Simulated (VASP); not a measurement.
Input of a VASP 6.6.1 run:

INCAR

```
ALGO = Normal
EDIFF = 1E-6
ENCUT = 500
GGA = PE
GGA_COMPAT = F
ISIF = 2
ISMEAR = -1
IVDW = 13
LASPH = T
LCHARG = F
LREAL = F
LWAVE = F
NBANDS = 41
NELM = 120
PREC = Accurate
SIGMA = 0.0379
```

KPOINTS

```
k-points
0
Gamma
  3 3 3
```

The input POSCAR:

```
Cs3AlP6
1.0
    0.0000000000      4.9860350000      4.9860350000
    4.9860350000      0.0000000000      4.9860350000
    4.9860350000      4.9860350000      0.0000000000
Cs Al P
3 1 6
Direct
    0.7500000000      0.7500000000      0.7500000000
    0.2500000000      0.2500000000      0.2500000000
    0.0000000000      0.0000000000      0.0000000000
    0.5000000000      0.5000000000      0.5000000000
    0.3067000000      0.6933000000      0.6933000000
    0.6933000000      0.3067000000      0.6933000000
    0.6933000000      0.3067000000      0.3067000000
    0.3067000000      0.6933000000      0.3067000000
    0.6933000000      0.6933000000      0.3067000000
    0.3067000000      0.3067000000      0.6933000000
```

Potentials or basis: VASP PAW PBE potentials, release 64 (Cs_sv, Al, P).

Launch:

```console
$ cat potpaw_PBE.64/Cs_sv/POTCAR potpaw_PBE.64/Al/POTCAR potpaw_PBE.64/P/POTCAR > POTCAR
$ mpirun -np 1 vasp_std > vasp.out
```

Task: Predict the pressure.

Result: 23.2 GPa.

Task: Predict the dispersion energy per atom.

Result: -0.270 eV.

Task: What does it give for the largest force?

Result: 7.092 eV/Å.

Forces in eV/Å, atoms in the order of the input:
```
Cs   0.000  0.000  0.000
Cs   0.000  0.000  0.000
Cs   0.000  0.000  0.000
Al   0.000  0.000  0.000
P    7.092  0.000  0.000
P    0.000  7.092  0.000
P   -7.092  0.000  0.000
P    0.000 -7.092  0.000
P    0.000  0.000  7.092
P    0.000  0.000 -7.092
```

Caveat: the k points lie up to 0.36 Å⁻¹ apart; forces of over 1 eV/Å act on the atoms, so gaps and moduli don't describe the material at rest.

Timing: the PBE+D4 single point behind this (10 atoms in its input) took 2.2 min on one MPI rank of Intel Xeon (Emerald Rapids). The host was shared with other jobs, which can slow a run.
